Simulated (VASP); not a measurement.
A run of VASP 6.6.1 is set up as follows.

INCAR

```
SYSTEM = MgO
  ALGO = Normal
  EDIFF = 1E-8
  ENCUT = 600
  GGA = PE
  GGA_COMPAT = .FALSE.
  IBRION = 8
  ISIF = 2
  ISMEAR = 0
  LASPH = .TRUE.
  LCHARG = .FALSE.
  LREAL = .FALSE.
  LWAVE = .FALSE.
  NBANDS = 11
  NELM = 120
  NSW = 1
  PREC = Accurate
  SIGMA = 0.01
```

Contents of KPOINTS:

```
k-points
0
G
  8 8 8
  0 0 0
```

File POSCAR:

```
MgO
1.0
    0.0000000000      2.1275000000      2.1275000000
    2.1275000000      0.0000000000      2.1275000000
    2.1275000000      2.1275000000      0.0000000000
Mg O
1 1
Direct
    0.0000000000      0.0000000000      0.0000000000
    0.5000000000      0.5000000000      0.5000000000
```

Potentials or basis: VASP PAW PBE potentials, release 64 (Mg, O).

Command:

```bash
$ cat potpaw_PBE.64/Mg/POTCAR potpaw_PBE.64/O/POTCAR > POTCAR
$ mpirun -np 1 vasp_std > vasp.out
```

Problem. Estimate the highest phonon frequency at Γ, LO-TO splitting left out.

Solution. 367 cm⁻¹.

Phonon frequencies in cm⁻¹ (negative: imaginary):
```
              q point        frequencies
(0.000, 0.000, 0.000)  0 0 0 367 367 367
```

Caveat: the cell stands under pressure or tension, which shifts response properties.

Time and hardware: the PBE phonon run behind this needed 65 s of wall time on one MPI rank of Intel Xeon (Emerald Rapids). The host was shared with other jobs, which can slow a run.
